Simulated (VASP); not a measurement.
Sc: single point with PBE

Crystal: Sc.

```xyz
6
Lattice="6.4363 3.7160 1.1138 -6.4363 3.7160 1.1138 0.0000 -7.4320 1.1138" Properties=species:S:1:pos:R:3 pbc="T T T"
Sc    1.7211    2.1395    0.8906
Sc   -2.7134    0.4207    0.8906
Sc    0.9924   -2.5603    0.8906
Sc   -1.7211   -2.1395    2.4508
Sc    2.7134   -0.4207    2.4508
Sc   -0.9924    2.5603    2.4508
```

```json
{"Program": "VASP 6.6.1", "Task": "single point", "Functional": "PBE", "Potentials or basis": "VASP PAW PBE potentials, release 64 (Sc_sv)", "Cutoff": "520 eV", "k mesh": "6 × 6 × 6", "Occupations": "gaussian, width 0.1 eV", "Spin": "no spin polarisation"}
```

```
Pressure               : 0.2 GPa
Largest force          : 0.029 eV/Å
Band gap on the k mesh : zero (bands 33 and 34 overlap by 0.56 eV)
```

Forces on the atoms (eV/Å):
```
Sc   0.015 -0.003 -0.025
Sc  -0.005  0.014 -0.025
Sc  -0.010 -0.011 -0.025
Sc  -0.015  0.003  0.025
Sc   0.005 -0.014  0.025
Sc   0.010  0.011  0.025
```

Stress tensor (GPa, compression positive):
```
0.27 0.00 0.00
0.00 0.27 0.00
0.00 0.00 0.04
```

Levels at points of the mesh, in eV from the Fermi level:
| k point | band 29 | band 30 | band 31 | band 32 | band 33 | band 34 | band 35 | band 36 | band 37 | band 38 |
| --- | --- | --- | --- | --- | --- | --- | --- | --- | --- | --- |
| (0.00, 0.00, 0.00) | -1.75 | -1.75 | -0.95 | 0.11 | 0.11 | 0.35 | 0.47 | 0.72 | 0.82 | 0.83 |
| (0.50, 0.00, 0.00) | -1.03 | -0.69 | -0.59 | -0.53 | -0.10 | -0.04 | 0.03 | 0.14 | 0.21 | 0.42 |
| (0.50, 0.50, 0.00) | -1.33 | -0.97 | -0.55 | -0.06 | 0.35 | 0.36 | 0.66 | 0.80 | 0.84 | 1.06 |
| (0.50, 0.50, 0.50) | -1.09 | -0.61 | -0.61 | -0.60 | -0.42 | 0.07 | 0.29 | 0.29 | 0.35 | 0.35 |

It took 8.2 min on 1 thread of Intel(R) Xeon(R) 6975P-C (Granite Rapids), with other jobs on the host, peak memory 0.51 GiB.
